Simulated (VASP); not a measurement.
A run of VASP 6.6.1 is set up as follows.

File INCAR:

```
  ALGO = Normal
  EDIFF = 1E-6
  ENCUT = 500
  GGA = PE
  GGA_COMPAT = False
  ISIF = 2
  ISMEAR = 0
  LASPH = True
  LCHARG = False
  LREAL = False
  LWAVE = False
  NBANDS = 11
  NELM = 120
  PREC = Accurate
  SIGMA = 0.1
```

File KPOINTS:

```
k-points
0
Gamma
  18 18 18
```

Contents of POSCAR:

```
Pd
1.0
    0.0000000000      1.9711436478      1.9711436478
    1.9711436478      0.0000000000      1.9711436478
    1.9711436478      1.9711436478      0.0000000000
Pd
1
Direct
    0.0000000000      0.0000000000      0.0000000000
```

Potentials or basis: VASP PAW PBE potentials, release 64 (Pd).

Command:

```console
$ cat potpaw_PBE.64/Pd/POTCAR > POTCAR
$ mpirun -np 1 vasp_std > vasp.out
```

**Question.** Estimate the pressure.

**Answer.** -0.3 GPa.

**Question.** Predict the band gap on the k mesh.

**Answer.** Zero (bands 5 and 6 overlap by 1.48 eV).

Cost: the PBE single point behind this took 21 s on one MPI rank of Intel Xeon 8481C. The host was shared with other jobs.
